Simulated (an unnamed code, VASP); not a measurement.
**MgO in VASP and in the unnamed code**

```
Mg O
1.0
     0.00000    2.17600    2.17600
     2.17600    0.00000    2.17600
     2.17600    2.17600    0.00000
Mg O
1 1
Direct
  0.00000 0.00000 0.00000
  0.50000 0.50000 0.50000
```

Alike in both runs: task single point; functional LDA; k mesh 9 × 9 × 9; occupations gaussian, width 0.15 eV; no spin polarisation.

|  | VASP | unnamed code |
| --- | --- | --- |
| version | VASP 6.6.1 | unnamed code |
| potentials or method | VASP PAW LDA potentials, release 64 (Mg_sv, O) | PAW, plane waves, scalar-relativistic |
| plane-wave cutoff (eV) | 840 | 420 |
| valence electrons in the cell | 16 | 16 |

```csv
,VASP,unnamed code,unnamed code less VASP
pressure (GPa),-17.5,-17.7,-0.23
```

LDA's correlation is that of Perdew and Zunger in VASP and of Perdew and Wang (1992) in the unnamed code.

Cost of the runs:

- unnamed code: 0.41 s of wall time on 2 threads of an Arm Neoverse V2, started by `dft run input.yaml --threads 2 --pin off --max-ram 5120MiB --backend cpu --events-out ev --progress --plain --runs-dir out`.

Each run was timed once on a host shared with other jobs, which can slow it. A run may also have computed things that aren't shown. The unnamed code was a development build.
